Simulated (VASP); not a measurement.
MnAs:

```xyz
4
Lattice="3.7100 0.0000 0.0000 -1.8550 3.2130 0.0000 0.0000 0.0000 5.6910" Properties=species:S:1:pos:R:3 pbc="T T T"
As    1.8550    1.0710    4.2683
As    0.0000    2.1420    1.4227
Mn    0.0000    0.0000    2.8455
Mn    0.0000    0.0000    0.0000
```

Base run:

- Program: VASP 6.6.1
- Functional: r2SCAN
- Potentials or basis: VASP PAW PBE potentials, release 64 (As, Mn_pv)
- Cutoff: 520 eV
- k mesh: 8 × 8 × 5
- Occupations: fermi-dirac, width 0.05 eV
- Spin: collinear spin, ferromagnetic start
- Starting moments: [0.0, 0.0, 4.0, 4.0] μB

Its results: pressure 1.9 GPa; net moment 7.23 μB per cell; site moments As -0.16; Mn +3.72 μB.

Question: The run is repeated on the same cell with these changes: functional from r2SCAN to PBE; occupations from fermi-dirac, width 0.05 eV to gaussian, width 0.012 eV. What comes out?

Answer: Pressure -3.2 GPa; net moment 6.29 μB per cell; site moments As -0.12; Mn +3.21 μB.

Caveats: the run started ferromagnetic, and an antiferromagnetic order may lie lower in energy; the PAW data sets were made with another functional, which shifts forces and pressure a little (at least some runs); the cell stands under tension (at least some runs).

Wall time of the runs with 4 atoms in the input: PBE single point, 57 s; r2SCAN single point, 3.1 min. They ran on one MPI rank of Intel Xeon 6975P-C (Granite Rapids). Launch command: `mpirun -np 1 vasp_std > vasp.out`. This isn't a like-for-like benchmark. The hosts were shared with other jobs, which can slow a run.
